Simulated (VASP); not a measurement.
Wanted: the native input for a VASP 6.6.1 run.

* Task: single point
* Functional: PBE
* Potentials or basis: VASP PAW PBE potentials, release 64 (W_sv, C, F)
* Cutoff: 520 eV
* k mesh: 2 × 2 × 1
* Occupations: fermi-dirac, width 0.1 eV
* Spin: no spin polarisation
* Dipole correction: no
* Further INCAR settings: LREAL = Auto; ALGO = Normal; EDIFF = 1e-07; NBANDS = 96

The structure of W8C9F2 lies in POSCAR:

```
W8C9F2
1.0
    5.7868000000      0.0000000000      0.0000000000
   -2.8934000000      5.0115160000      0.0000000000
    0.0000000000      0.0000000000     17.2472500000
W C F
8 9 2
Direct
    0.0000000000      0.0000000000      0.0579802577
   -0.0054126623     -0.0156639229      0.2286857325
    0.0000041903      0.5000083807      0.0579802577
    0.0091755508      0.4909093376      0.2200118860
    0.5000000000      0.0000000000      0.0579802577
    0.5012786077      0.0139279212      0.2375567119
    0.5000041903      0.5000083807      0.0579802577
    0.5251916102      0.5129186458      0.2289176535
    0.3110042968      0.1816615970      0.1280320051
    0.3138013897      0.1590536676      0.2940236849
    0.3329207812      0.6682608616      0.1410195828
    0.3204656374      0.6671633893      0.3001464002
    0.8201639907      0.1625855330      0.1304729740
    0.8675542275      0.1604903586      0.2976764412
    0.8572137480      0.6762025702      0.1356969952
    0.8365746331      0.6601196125      0.2925393903
    0.9763436678      0.3044188625      0.3719491513
    0.8509325287      0.3896026671      0.4147269855
    1.1168074308      0.2348590726      0.4302309064
```

These files were run (other wordings do the same):

INCAR

```
SYSTEM = W8C9F2
PREC = Accurate
ENCUT = 520
EDIFF = 1E-7
ISMEAR = -1
SIGMA = 0.1
LREAL = Auto
LASPH = .TRUE.
NELM = 80
ALGO = Normal
ISIF = 2
LWAVE = .FALSE.
LCHARG = .TRUE.
GGA = PE
LELF = .TRUE.
LVHAR = .TRUE.
NBANDS = 96
```

KPOINTS

```
regular mesh
0
G
  2 2 1
  0 0 0
```

Potentials or basis: VASP PAW PBE potentials, release 64 (W_sv, C, F).

The run is started by

```bash
$ cat potpaw_PBE.64/W_sv/POTCAR potpaw_PBE.64/C/POTCAR potpaw_PBE.64/F/POTCAR > POTCAR
$ mpirun -np 1 vasp_std > vasp.out
```

It gave:

| Quantity | Value |
| --- | --- |
| Largest force | 4.721 eV/Å |
| Band gap on the k mesh | zero (bands 81 and 82 overlap by 0.62 eV) |

Caveat: the k points lie up to 0.63 Å⁻¹ apart, too coarse for converged energies and pressures of a metal; the atoms stand as in a frame of molecular dynamics; there is no dipole correction, which matters where the two faces differ; spin-orbit coupling is left out, which moves the levels of the heavy elements.

Wall time 9.9 min on 1 thread of Intel(R) Xeon(R) 6975P-C (Granite Rapids) (shared host), peak memory 0.64 GiB.
